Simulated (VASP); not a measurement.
# CsPbBr3 (Pm-3m) in VASP: further runs

The runs below take CsPbBr3 through single point, with PBE.

All numbers are computed with VASP 6.6.1; they aren't measurements. Logs are shortened: lines on timing, memory, paths and dates and some standing lists are left out, and cuts for length are marked.

**1. The cell of the first run**

The structure is cubic, space group Pm-3m (No. 221). Conventional cell: a = 6.003 Å, b = 6.003 Å, c = 6.003 Å, α = 90.00°, β = 90.00°, γ = 90.00°. Cs (site symmetry m-3m) has 12 Br at 4.24 Å and 8 Pb at 5.20 Å within 5.6 Å. Within 4.0 Å of Pb (site symmetry m-3m) lie 6 Br at 3.00 Å. Br (site symmetry 4/mmm) has 2 Pb at 3.00 Å within 4.0 Å.

**2. Single point, PBE**

The input, INCAR:

```
PREC = Accurate ; ENCUT = 520
EDIFF = 1E-6 ; ISMEAR = 0
SIGMA = 0.02 ; LREAL = False
LASPH = True ; NELM = 80
ALGO = Normal ; ISIF = 2
LWAVE = False ; LCHARG = False
GGA = PE ; NBANDS = 30
```

The input, KPOINTS:

```
Automatic mesh
0
Gamma
  6 6 6
```

The input, POSCAR:

```
CsPbBr3
1.0
    6.0027195574      0.0000000000      0.0000000000
    0.0000000000      6.0027195574      0.0000000000
    0.0000000000      0.0000000000      6.0027195574
Cs Pb Br
1 1 3
Direct
    0.0000000000      0.0000000000      0.0000000000
    0.5000000000      0.5000000000      0.5000000000
    0.0000000000      0.5000000000      0.5000000000
    0.5000000000      0.0000000000      0.5000000000
    0.5000000000      0.5000000000      0.0000000000
```

Potentials or basis: VASP PAW PBE potentials, release 64 (Cs_sv, Pb_d, Br).

Launch:

```sh
cat potpaw_PBE.64/Cs_sv/POTCAR potpaw_PBE.64/Pb_d/POTCAR potpaw_PBE.64/Br/POTCAR > POTCAR
mpirun -np 1 vasp_std > vasp.out
```

OUTCAR:

```text
PREC = Accurate
   ENCUT = 520
   EDIFF = 1E-6
   ISMEAR = 0
   LREAL = False
   LASPH = True
   NELM = 80
   ISIF = 2
   GGA = PE

 ion  position               nearest neighbor table
   1  0.000  0.000  0.000-
   2  0.500  0.500  0.500-   3 3.00   4 3.00   5 3.00   5 3.00   4 3.00   3 3.00
   3  0.000  0.500  0.500-   2 3.00   2 3.00
   4  0.500  0.000  0.500-   2 3.00   2 3.00
   5  0.500  0.500  0.000-   2 3.00   2 3.00

  LATTYP: Found a simple cubic cell.
 ALAT       =     6.0027195574

  Lattice vectors:

 A1 = (   6.0027195574,   0.0000000000,   0.0000000000)
 A2 = (   0.0000000000,   6.0027195574,   0.0000000000)
 A3 = (   0.0000000000,   0.0000000000,   6.0027195574)

Analysis of symmetry for initial positions (statically):
=====================================================================
 Subroutine PRICEL returns:
 Original cell was already a primitive cell.

 Routine SETGRP: Setting up the symmetry group for a
 simple cubic supercell.

 Subroutine GETGRP returns: Found 48 space group operations
 (whereof 48 operations were pure point group operations)
 out of a pool of 48 trial point group operations.

The static configuration has the point symmetry O_h .

Analysis of symmetry for dynamics (positions and initial velocities):
=====================================================================
 Subroutine PRICEL returns:
 Original cell was already a primitive cell.

 Routine SETGRP: Setting up the symmetry group for a
 simple cubic supercell.

 Subroutine GETGRP returns: Found 48 space group operations
 (whereof 48 operations were pure point group operations)
 out of a pool of 48 trial point group operations.

The dynamic configuration has the point symmetry O_h .

 Subroutine INISYM returns: Found 48 space group operations
 (whereof 48 operations are pure point group operations),
 and found     1 'primitive' translations

----------------------------------------------------------------------------------------

                                     Primitive cell

  volume of cell :     216.2938

  direct lattice vectors                    reciprocal lattice vectors
     6.002719557  0.000000000  0.000000000     0.166591158  0.000000000  0.000000000
     0.000000000  6.002719557  0.000000000     0.000000000  0.166591158  0.000000000
     0.000000000  0.000000000  6.002719557     0.000000000  0.000000000  0.166591158

  length of vectors
     6.002719557  6.002719557  6.002719557     0.166591158  0.166591158  0.166591158

  position of ions in fractional coordinates (direct lattice)
     0.000000000  0.000000000  0.000000000
     0.500000000  0.500000000  0.500000000
     0.000000000  0.500000000  0.500000000
     0.500000000  0.000000000  0.500000000
     0.500000000  0.500000000  0.000000000

  ion indices of the primitive-cell ions
   primitive index   ion index
                 1           1
                 2           2
                 3           3
                 4           4
                 5           5

----------------------------------------------------------------------------------------

 KPOINTS: Automatic mesh

Automatic generation of k-mesh.
 Grid dimensions read from file:
 generate k-points for:    6    6    6

 Generating k-lattice:

  Cartesian coordinates                     Fractional coordinates (reciprocal lattice)
     0.027765193  0.000000000  0.000000000     0.166666667  0.000000000  0.000000000
     0.000000000  0.027765193  0.000000000     0.000000000  0.166666667  0.000000000
     0.000000000  0.000000000  0.027765193     0.000000000  0.000000000  0.166666667

  Length of vectors
     0.027765193  0.027765193  0.027765193

  Shift w.r.t. Gamma in fractional coordinates (k-lattice)
     0.000000000  0.000000000  0.000000000

 Subroutine IBZKPT returns following result:
 ===========================================

 Found     20 irreducible k-points:

 Following reciprocal coordinates:
            Coordinates               Weight
  0.000000  0.000000  0.000000      1.000000
  0.166667  0.000000  0.000000      6.000000
  0.333333  0.000000  0.000000      6.000000
  0.500000  0.000000  0.000000      3.000000
  0.166667  0.166667  0.000000     12.000000
  0.333333  0.166667  0.000000     24.000000
[... 12 lines left out ...]
  0.500000  0.500000  0.333333      6.000000
  0.500000  0.500000  0.500000      1.000000
   k-points           NKPTS =     20   k-points in BZ     NKDIM =     20   number of bands    NBANDS=     30
   number of dos      NEDOS =    301   number of ions     NIONS =      5
   total plane-waves  NPLWV = 110592
   dimension x,y,z NGX =    48 NGY =   48 NGZ =   48
   dimension x,y,z NGXF=    96 NGYF=   96 NGZF=   96
   ions per type =               1   1   3
   NGX,Y,Z   is equivalent  to a cutoff of  13.29, 13.29, 13.29 a.u.
   NGXF,Y,Z  is equivalent  to a cutoff of  26.59, 26.59, 26.59 a.u.
 SYSTEM =  unknown system
   PREC   = accura    normal or accurate (medium, high low for compatibility)
   ISTART =      0    job   : 0-new  1-cont  2-samecut
   ICHARG =      2    charge: 1-file 2-atom 10-const
   ISPIN  =      1    spin polarized calculation?
   LNONCOLLINEAR =      F non collinear calculations
   LSORBIT =      F    spin-orbit coupling
   LASPH  =      T    aspherical Exc in radial PAW
   ENCUT  =  520.0 eV  38.22 Ry    6.18 a.u.  11.16 11.16 11.16*2*pi/ulx,y,z
   NELM   =     80;   NELMIN=  2; NELMDL= -5     # of ELM steps
   EDIFF  = 0.1E-05   stopping-criterion for ELM
   LREAL  =      F    real-space projection
[... 7 lines left out ...]
   TEBEG  =    0.0;   TEEND  =   0.0 temperature during run
   PSTRESS=    0.0 pullay stress
   NELECT =      44.0000    total number of electrons
   NUPDOWN=      -1.0000    fix difference up-down
   EMIN   =  10.00;   EMAX   =-10.00  energy-range for DOS
   EFERMI =   0.00;   METHOD = LEGACY
   ISMEAR =     0;   SIGMA  =   0.02  broadening in eV -4-tet -1-fermi 0-gaus
   EFERMI_NEDOS =   21; number of points for ismear=-14 and -15
   IALGO  =     38    algorithm
   IMIX   =      4    mixing-type and parameters
     AMIX     =   0.40;   BMIX     =  1.00
     AMIX_MAG =   1.60;   BMIX_MAG =  1.00
  volume/ion in A,a.u.               =      43.26       291.92
  Fermi-wavevector in a.u.,A,eV,Ry     =   0.962818  1.819463 12.612860  0.927019
  Thomas-Fermi vector in A             =   2.092310
   LORBIT       =      0    0 simple, 1 ext, 2 COOP (PROOUT), +10 PAW based schemes
   GGA     = PE    functional components
   LHFCALC =     F    Hartree Fock is set to
   AEXX    =    0.0000 exact exchange contribution
   IVDW    =     0    specifies the selected vdW correction
   LEPSILON=     F    determine dielectric tensor
   LRPA    =     F    only Hartree local field effects (RPA)
 non-spin polarized calculation
 Gauss-broadening in eV      SIGMA  =   0.02
  energy-cutoff  :      520.00
  volume of cell :      216.29
 maximum number of plane-waves:      5868
 NGX is ok and might be reduce to    48

 number of electron      43.9999993 magnetization

 Free energy of the ion-electron system (eV)
  ---------------------------------------------------
  ext. energy  EPLUGINS =         0.00000000
  ---------------------------------------------------
  free energy    TOTEN  =       -15.89684433 eV

  energy without entropy =      -15.89684433  energy(sigma->0) =      -15.89684433

 E-fermi :   0.7451     XC(G=0):  -7.3633

 val. band max:        0.5669809274   @ k =   0.5000   0.5000   0.5000
 cond. band min:       2.3533538343   @ k =   0.5000   0.5000   0.5000
 fundamental gap:      1.7863729068
 Fermi energy:         0.7450661354

 k-point     1 :       0.0000    0.0000    0.0000
  band No.  band energies     occupation
      1     -20.6446      2.00000
      2     -16.0640      2.00000
      3     -16.0640      2.00000
      4     -15.9566      2.00000
      5     -15.9566      2.00000
      6     -15.9566      2.00000
[... 22 lines left out ...]
     29       6.4147      0.00000
     30       6.4147      0.00000

 k-point     2 :       0.1667    0.0000    0.0000
  band No.  band energies     occupation
      1     -20.6444      2.00000
      2     -16.0640      2.00000
      3     -16.0534      2.00000
      4     -15.9567      2.00000
      5     -15.9567      2.00000
      6     -15.9566      2.00000
[... 22 lines left out ...]
     29       5.8856      0.00000
     30       6.4518      0.00000

 k-point     3 :       0.3333    0.0000    0.0000
  band No.  band energies     occupation
      1     -20.6441      2.00000
      2     -16.0639      2.00000
      3     -16.0320      2.00000
      4     -15.9571      2.00000
      5     -15.9571      2.00000
      6     -15.9565      2.00000
[... 22 lines left out ...]
     29       6.1147      0.00000
     30       6.8058      0.00000

 k-point     4 :       0.5000    0.0000    0.0000
  band No.  band energies     occupation
      1     -20.6439      2.00000
      2     -16.0640      2.00000
      3     -16.0211      2.00000
      4     -15.9572      2.00000
      5     -15.9572      2.00000
      6     -15.9565      2.00000
[... 22 lines left out ...]
     29       6.3004      0.00000
     30       7.2165      0.00000

 k-point     5 :       0.1667    0.1667    0.0000
  band No.  band energies     occupation
      1     -20.6443      2.00000
      2     -16.0587      2.00000
      3     -16.0480      2.00000
      4     -15.9569      2.00000
      5     -15.9567      2.00000
      6     -15.9567      2.00000
[... 22 lines left out ...]
     29       6.0509      0.00000
     30       6.3741      0.00000
[... 394 lines left out ...]
     29       6.4900      0.00000
     30       6.9270      0.00000

 k-point    18 :       0.5000    0.3333    0.3333
  band No.  band energies     occupation
      1     -20.6431      2.00000
      2     -16.0144      2.00000
      3     -16.0028      2.00000
      4     -15.9577      2.00000
      5     -15.9577      2.00000
      6     -15.9576      2.00000
[... 22 lines left out ...]
     29       6.3017      0.00000
     30       6.8171      0.00000

 k-point    19 :       0.5000    0.5000    0.3333
  band No.  band energies     occupation
      1     -20.6429      2.00000
      2     -16.0087      2.00000
      3     -15.9969      2.00000
      4     -15.9579      2.00000
      5     -15.9577      2.00000
      6     -15.9577      2.00000
[... 22 lines left out ...]
     29       6.1531      0.00000
     30       6.9562      0.00000

 k-point    20 :       0.5000    0.5000    0.5000
  band No.  band energies     occupation
      1     -20.6428      2.00000
      2     -15.9969      2.00000
      3     -15.9969      2.00000
      4     -15.9579      2.00000
      5     -15.9579      2.00000
      6     -15.9579      2.00000
[... 22 lines left out ...]
     29       6.0442      0.00000
     30       7.1823      0.00000

------------------------ aborting loop because EDIFF is reached ----------------------------------------

  FORCE on cell =-STRESS in cart. coord.  units (eV):
  Direction    XX          YY          ZZ          XY          YZ          ZX
  --------------------------------------------------------------------------------------
  -------------------------------------------------------------------------------------
  Total       -0.0144637     -0.0144637     -0.0144637     -0.0000000     -0.0000000      0.0000000
  in kB       -0.1071388     -0.1071388     -0.1071388     -0.0000000     -0.0000000      0.0000000
  external PRESSURE =      -0.1071388 kB  Pullay stress =       0.0000000 kB

 VOLUME and BASIS-vectors are now :
 -----------------------------------------------------------------------------
  energy-cutoff  :      520.00
  volume of cell :      216.29
      direct lattice vectors                 reciprocal lattice vectors
     6.002719557  0.000000000  0.000000000     0.166591158  0.000000000  0.000000000
     0.000000000  6.002719557  0.000000000     0.000000000  0.166591158  0.000000000
     0.000000000  0.000000000  6.002719557     0.000000000  0.000000000  0.166591158

 POSITION                                       TOTAL-FORCE (eV/Angst)
 -----------------------------------------------------------------------------------
      0.00000      0.00000      0.00000         0.000000      0.000000      0.000000
      3.00136      3.00136      3.00136         0.000000      0.000000      0.000000
      0.00000      3.00136      3.00136         0.000000      0.000000      0.000000
      3.00136      0.00000      3.00136         0.000000      0.000000      0.000000
      3.00136      3.00136      0.00000         0.000000      0.000000      0.000000
 -----------------------------------------------------------------------------------
    total drift:                                0.000000     -0.000000     -0.000000

  FREE ENERGIE OF THE ION-ELECTRON SYSTEM (eV)
  ---------------------------------------------------
  free  energy   TOTEN  =       -15.8968443291 eV

  energy  without entropy=      -15.8968443291  energy(sigma->0) =      -15.89684433
```

It took 72 s on 1 thread of Intel Xeon 8481C, shared host; peak memory 0.4 GiB.

What came out:

| Item | Value |
| --- | --- |
| Free energy | -15.8968 eV |
| Pressure | 0.0 GPa |
| Band gap on the k mesh | 1.79 eV |

Caveat: spin-orbit coupling is left out, which moves the levels of the heavy elements.

**3. Single point, PBE (44.56 Å³/atom)**

This run uses another cell than the first one, of 44.56 Å³/atom.

The input, INCAR:

```
SYSTEM = CsPbBr3
PREC = Accurate
ENCUT = 520
EDIFF = 1E-6
ISMEAR = 0
SIGMA = 0.02
LREAL = .False.
LASPH = .True.
NELM = 100
ALGO = Normal
ISIF = 2
LWAVE = .False.
LCHARG = .False.
GGA = PE
NBANDS = 30
```

The input, KPOINTS:

```
Automatic mesh
0
Gamma
  6 6 6
  0 0 0
```

Changes to POSCAR since step 2:

```diff
@@ -2,5 +2,5 @@
 1.0
-    6.0027195574      0.0000000000      0.0000000000
-    0.0000000000      6.0027195574      0.0000000000
-    0.0000000000      0.0000000000      6.0027195574
+    6.0621562898      0.0000000000      0.0000000000
+    0.0000000000      6.0621562898      0.0000000000
+    0.0000000000      0.0000000000      6.0621562898
 Cs Pb Br
```

Potentials or basis: VASP PAW PBE potentials, release 64 (Cs_sv, Pb_d, Br).

Launch:

```sh
cat potpaw_PBE.64/Cs_sv/POTCAR potpaw_PBE.64/Pb_d/POTCAR potpaw_PBE.64/Br/POTCAR > POTCAR
mpirun -np 1 vasp_std > vasp.out
```

Run time: 70 s. Hardware: 1 thread of Intel Xeon 8481C, shared host; peak memory 0.4 GiB.

Results (log left out):

| Quantity | Value |
| --- | --- |
| Free energy | -15.8866 eV |
| Pressure | -0.5 GPa |
| Band gap on the k mesh | 1.88 eV |

Levels at points of the mesh, in eV from the valence-band top:
| k point | band 18 | band 19 | band 20 | band 21 | band 22 | band 23 | band 24 | band 25 | band 26 | band 27 |
| --- | --- | --- | --- | --- | --- | --- | --- | --- | --- | --- |
| (0.00, 0.00, 0.00) | -1.54 | -1.54 | -1.47 | -1.47 | -1.47 | 3.42 | 4.67 | 4.67 | 5.39 | 5.39 |
| (0.50, 0.00, 0.00) | -1.67 | -1.64 | -1.54 | -1.54 | -1.12 | 2.74 | 4.78 | 5.28 | 5.28 | 5.40 |
| (0.50, 0.50, 0.00) | -1.74 | -1.73 | -1.73 | -1.15 | -0.55 | 2.34 | 2.34 | 4.92 | 5.55 | 5.78 |
| (0.50, 0.50, 0.50) | -1.74 | -1.14 | -1.14 | -1.14 | 0.00 | 1.88 | 1.88 | 1.88 | 4.91 | 5.60 |

Caveat: spin-orbit coupling is left out, which moves the levels of the heavy elements.

**4. Single point, PBE (45.85 Å³/atom)**

This run uses another cell than the first one, of 45.85 Å³/atom.

The input, INCAR:

```
SYSTEM = CsPbBr3
ALGO = Normal
EDIFF = 1E-6
ENCUT = 520
GGA = PE
ISIF = 2
ISMEAR = 0
LASPH = .TRUE.
LCHARG = .FALSE.
LREAL = .FALSE.
LWAVE = .FALSE.
NBANDS = 30
NELM = 80
PREC = Accurate
SIGMA = 0.02
```

The input, KPOINTS:

```
k-points
0
G
  6 6 6
  0 0 0
```

Changes to POSCAR since step 3:

```diff
@@ -2,5 +2,5 @@
 1.0
-    6.0621562898      0.0000000000      0.0000000000
-    0.0000000000      6.0621562898      0.0000000000
-    0.0000000000      0.0000000000      6.0621562898
+    6.1204498302      0.0000000000      0.0000000000
+    0.0000000000      6.1204498302      0.0000000000
+    0.0000000000      0.0000000000      6.1204498302
 Cs Pb Br
```

Launch:

```sh
cat potpaw_PBE.64/Cs_sv/POTCAR potpaw_PBE.64/Pb_d/POTCAR potpaw_PBE.64/Br/POTCAR > POTCAR
mpirun -np 1 vasp_std > vasp.out
```

Wall time 71 s (1 thread of Intel Xeon 8481C, shared host); peak memory 0.4 GiB.

The run converged. Its results:

- Free energy: -15.8573 eV
- Pressure: -1.0 GPa
- Band gap on the k mesh: 1.96 eV

Levels at points of the mesh, in eV from the valence-band top:
| k point | band 18 | band 19 | band 20 | band 21 | band 22 | band 23 | band 24 | band 25 | band 26 | band 27 |
| --- | --- | --- | --- | --- | --- | --- | --- | --- | --- | --- |
| (0.00, 0.00, 0.00) | -1.37 | -1.37 | -1.31 | -1.31 | -1.31 | 3.53 | 4.82 | 4.82 | 5.53 | 5.53 |
| (0.50, 0.00, 0.00) | -1.50 | -1.47 | -1.37 | -1.37 | -1.03 | 2.77 | 4.86 | 5.25 | 5.25 | 5.48 |
| (0.50, 0.50, 0.00) | -1.60 | -1.55 | -1.55 | -1.00 | -0.51 | 2.39 | 2.39 | 4.91 | 5.65 | 5.82 |
| (0.50, 0.50, 0.50) | -1.59 | -0.99 | -0.99 | -0.99 | 0.00 | 1.96 | 1.96 | 1.96 | 5.02 | 5.71 |

Caveat: spin-orbit coupling is left out, which moves the levels of the heavy elements.

**5. Summary**

| cell | gap on the mesh (eV) | pressure (GPa) |
| --- | --- | --- |
| a = 6.003 Å, 5 atoms | 1.79 | 0.0 |
| a = 6.062 Å, 5 atoms | 1.88 | -0.5 |
| a = 6.120 Å, 5 atoms | 1.96 | -1.0 |

Alike in all rows: task single point; level PBE; potentials or basis VASP PAW PBE potentials, release 64 (Cs_sv, Pb_d, Br); no spin polarisation; k mesh 6 × 6 × 6; cutoff (eV) 520; smearing gaussian 0.02 eV.

Caveats: spin-orbit coupling is left out, which moves the levels of the heavy elements.

Total energies depend on the potentials used, so only differences within one code and one set of settings carry meaning.
